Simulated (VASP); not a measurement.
# ZrO2 (Fm-3m) in VASP: further runs

Runs on ZrO2. Level: PBEsol. Tasks: single point.

All numbers are computed with VASP 6.6.1; they aren't measurements. Logs are shortened: lines on timing, memory, paths and dates and some standing lists are left out, and cuts for length are marked.

### 1 The cell of the first run

Symmetry: Fm-3m, No. 225, cubic system. The conventional cell has a = 5.064 Å, b = 5.064 Å, c = 5.064 Å, α = 90.00°, β = 90.00°, γ = 90.00°. Zr (site symmetry m-3m) has 8 O at 2.19 Å within 2.9 Å. Within 2.9 Å of O (site symmetry -43m) lie 4 Zr at 2.19 Å and 6 O at 2.53 Å.

### 2 Single point, PBEsol

Input file INCAR:

```
SYSTEM = ZrO2
PREC = Accurate
ENCUT = 600
EDIFF = 1E-6
ISMEAR = 0
SIGMA = 0.02
LREAL = .FALSE.
LASPH = .TRUE.
NELM = 120
ALGO = Normal
ISIF = 2
LWAVE = .FALSE.
LCHARG = .FALSE.
GGA = PS
NBANDS = 19
GGA_COMPAT = .FALSE.
```

Input file KPOINTS:

```
Automatic mesh
0
G
  8 8 8
  0 0 0
```

Input file POSCAR:

```
ZrO2
1.0
    0.0000000000      2.5321771501      2.5321771501
    2.5321771501      0.0000000000      2.5321771501
    2.5321771501      2.5321771501      0.0000000000
Zr O
1 2
Direct
    0.0000000000      0.0000000000      0.0000000000
    0.2500000000      0.2500000000      0.2500000000
    0.7500000000      0.7500000000      0.7500000000
```

Potentials or basis: VASP PAW PBE potentials, release 64 (Zr_sv, O).

Command:

```console
> cat potpaw_PBE.64/Zr_sv/POTCAR potpaw_PBE.64/O/POTCAR > POTCAR
> mpirun -np 1 vasp_std > vasp.out
```

OUTCAR:

```text
SYSTEM = ZrO2
   PREC = Accurate
   ENCUT = 600
   EDIFF = 1E-6
   ISMEAR = 0
   LREAL = .FALSE.
   LASPH = .TRUE.
   NELM = 120
   ISIF = 2
   GGA = PS

 ion  position               nearest neighbor table
   1  0.000  0.000  0.000-   3 2.19   3 2.19   3 2.19   2 2.19   3 2.19   2 2.19   2 2.19   2 2.19

   2  0.250  0.250  0.250-   1 2.19   1 2.19   1 2.19   1 2.19
   3  0.750  0.750  0.750-   1 2.19   1 2.19   1 2.19   1 2.19

  LATTYP: Found a face centered cubic cell.
 ALAT       =     5.0643543002

  Lattice vectors:

 A1 = (   0.0000000000,   2.5321771501,   2.5321771501)
 A2 = (   2.5321771501,   0.0000000000,   2.5321771501)
 A3 = (   2.5321771501,   2.5321771501,   0.0000000000)

Analysis of symmetry for initial positions (statically):
=====================================================================
 Subroutine PRICEL returns:
 Original cell was already a primitive cell.

 Routine SETGRP: Setting up the symmetry group for a
 face centered cubic supercell.

 Subroutine GETGRP returns: Found 48 space group operations
 (whereof 48 operations were pure point group operations)
 out of a pool of 48 trial point group operations.

The static configuration has the point symmetry O_h .

Analysis of symmetry for dynamics (positions and initial velocities):
=====================================================================
 Subroutine PRICEL returns:
 Original cell was already a primitive cell.

 Routine SETGRP: Setting up the symmetry group for a
 face centered cubic supercell.

 Subroutine GETGRP returns: Found 48 space group operations
 (whereof 48 operations were pure point group operations)
 out of a pool of 48 trial point group operations.

The dynamic configuration has the point symmetry O_h .

 Subroutine INISYM returns: Found 48 space group operations
 (whereof 48 operations are pure point group operations),
 and found     1 'primitive' translations

----------------------------------------------------------------------------------------

                                     Primitive cell

  volume of cell :      32.4722

  direct lattice vectors                    reciprocal lattice vectors
     0.000000000  2.532177150  2.532177150    -0.197458539  0.197458539  0.197458539
     2.532177150  0.000000000  2.532177150     0.197458539 -0.197458539  0.197458539
     2.532177150  2.532177150  0.000000000     0.197458539  0.197458539 -0.197458539

  length of vectors
     3.581039268  3.581039268  3.581039268     0.342008222  0.342008222  0.342008222

[... 83 lines left out ...]
   LREAL  =      F    real-space projection
   EDIFFG = 0.1E-04   stopping-criterion for IOM
   NSW    =      0    number of steps for IOM
   IBRION =     -1    ionic relax: 0-MD 1-quasi-New 2-CG
   NFREE  =      0    steps in history (QN), initial steepest desc. (CG)
   ISIF   =      2    stress and relaxation
   ISYM   =      2    0-nonsym 1-usesym 2-fastsym
   POTIM  = 0.5000    time-step for ionic-motion
   TEBEG  =    0.0;   TEEND  =   0.0 temperature during run
   PSTRESS=    0.0 pullay stress
   NELECT =      24.0000    total number of electrons
   NUPDOWN=      -1.0000    fix difference up-down
   EMIN   =  10.00;   EMAX   =-10.00  energy-range for DOS
   EFERMI =   0.00;   METHOD = LEGACY
   ISMEAR =     0;   SIGMA  =   0.02  broadening in eV -4-tet -1-fermi 0-gaus
   EFERMI_NEDOS =   21; number of points for ismear=-14 and -15
   IALGO  =     38    algorithm
   IMIX   =      4    mixing-type and parameters
     AMIX     =   0.40;   BMIX     =  1.00
     AMIX_MAG =   1.60;   BMIX_MAG =  1.00
  volume/ion in A,a.u.               =      10.82        73.04
  Fermi-wavevector in a.u.,A,eV,Ry     =   1.480157  2.797091 29.808531  2.190865
  Thomas-Fermi vector in A             =   2.594226
   LORBIT       =      0    0 simple, 1 ext, 2 COOP (PROOUT), +10 PAW based schemes
   GGA     = PS    functional components
   LHFCALC =     F    Hartree Fock is set to
   AEXX    =    0.0000 exact exchange contribution
   IVDW    =     0    specifies the selected vdW correction
   LEPSILON=     F    determine dielectric tensor
   LRPA    =     F    only Hartree local field effects (RPA)
 non-spin polarized calculation
 Gauss-broadening in eV      SIGMA  =   0.02
  energy-cutoff  :      600.00
  volume of cell :       32.47
 maximum number of plane-waves:      1106
 NGX is ok and might be reduce to    30
   NGX = 15   NGY = 15   NGZ = 15

 number of electron      23.9999997 magnetization

 Free energy of the ion-electron system (eV)
  ---------------------------------------------------
  ext. energy  EPLUGINS =         0.00000000
  ---------------------------------------------------
  free energy    TOTEN  =       -29.92924043 eV

  energy without entropy =      -29.92924043  energy(sigma->0) =      -29.92924043

 E-fermi :   7.5135     XC(G=0): -12.1385

 val. band max:        7.2593185160   @ k =   0.5000   0.5000   0.0000
 cond. band min:      10.5822183482   @ k =   0.0000   0.0000   0.0000
 fundamental gap:      3.3228998322
 Fermi energy:         7.5134823642

 k-point     1 :       0.0000    0.0000    0.0000
  band No.  band energies     occupation
      1     -40.6192      2.00000
      2     -18.4828      2.00000
      3     -18.4828      2.00000
      4     -18.4828      2.00000
      5     -10.9529      2.00000
      6      -8.2854      2.00000
[... 505 lines left out ...]
      6      -8.8704      2.00000
[... 11 lines left out ...]
     18      17.8256      0.00000
     19      21.9105      0.00000

 [... further k-points ...]

------------------------ aborting loop because EDIFF is reached ----------------------------------------

  FORCE on cell =-STRESS in cart. coord.  units (eV):
  Direction    XX          YY          ZZ          XY          YZ          ZX
  --------------------------------------------------------------------------------------
  -------------------------------------------------------------------------------------
  Total        0.0404298      0.0404298      0.0404298     -0.0000000     -0.0000000      0.0000000
  in kB        1.9948040      1.9948040      1.9948040     -0.0000000     -0.0000000      0.0000000
  external PRESSURE =       1.9948040 kB  Pullay stress =       0.0000000 kB

 VOLUME and BASIS-vectors are now :
 -----------------------------------------------------------------------------
  energy-cutoff  :      600.00
  volume of cell :       32.47
      direct lattice vectors                 reciprocal lattice vectors
     0.000000000  2.532177150  2.532177150    -0.197458539  0.197458539  0.197458539
     2.532177150  0.000000000  2.532177150     0.197458539 -0.197458539  0.197458539
     2.532177150  2.532177150  0.000000000     0.197458539  0.197458539 -0.197458539

 POSITION                                       TOTAL-FORCE (eV/Angst)
 -----------------------------------------------------------------------------------
      0.00000      0.00000      0.00000        -0.000000      0.000000     -0.000000
      1.26609      1.26609      1.26609        -0.000000     -0.000000      0.000000
      3.79827      3.79827      3.79827         0.000000      0.000000     -0.000000
 -----------------------------------------------------------------------------------
    total drift:                                0.000000     -0.000000      0.000000

  FREE ENERGIE OF THE ION-ELECTRON SYSTEM (eV)
  ---------------------------------------------------
  free  energy   TOTEN  =       -29.9292404274 eV

  energy  without entropy=      -29.9292404274  energy(sigma->0) =      -29.92924043
```

Wall time 13 s (1 thread of Intel Xeon 6975P-C (Granite Rapids), shared host); peak memory 0.17 GiB.

Results:

| Quantity | Value |
| --- | --- |
| Free energy | -29.9292 eV |
| Pressure | 0.2 GPa |
| Band gap on the k mesh | 3.32 eV (least direct gap 3.76 eV) |

Caveat: the PAW data sets were made with another functional, which shifts forces and pressure a little. A k mesh can miss the band edges.

[end of part 1 of 2]
